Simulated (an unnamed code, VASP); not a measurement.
# Y: VASP beside the unnamed code

```xyz
1
Lattice="0.0000 2.5443 2.5443 2.5443 0.0000 2.5443 2.5443 2.5443 0.0000" Properties=species:S:1:pos:R:3 pbc="T T T"
Y     0.0000    0.0000    0.0000
```

Alike in both runs: task relaxation of cell and atoms; functional PBE; k mesh 14 × 14 × 14; occupations fermi-dirac, width 0.05 eV; non-collinear spin, spin-orbit coupling.

|  | VASP | unnamed code |
| --- | --- | --- |
| version | VASP 6.6.1 | unnamed code |
| potentials or method | VASP PAW PBE potentials, release 64 (Y_sv) | PAW with the unnamed code's default frozen-core files, fully relativistic files with spin-orbit coupling |
| plane-wave cutoff (eV) | 500 | 420 |
| valence electrons in the cell | 11 | 11 |

VASP gave:

```
relaxed volume (Å³/atom)                                                      : 32.35
relaxed length of the cell vector where the two differ most in proportion (Å) : 3.577
```

Question: What did the unnamed code give for the same quantities?

Answer: Relaxed volume (Å³/atom): 32.46; relaxed length of the cell vector where the two differ most in proportion (Å): 3.581.

Cost of the runs:

- unnamed code: 5.6 s of wall time on 2 threads of an Intel Xeon 6975P-C (Granite Rapids), started by `dft run input.yaml --threads 2 --pin off --max-ram 5120MiB --backend cpu --events-out ev --progress --plain --runs-dir out`.

Each time is that of a single run on a host shared with other jobs, which can slow it. The unnamed code's time covers its whole relaxation, of 4 steps. The unnamed code was a development build.
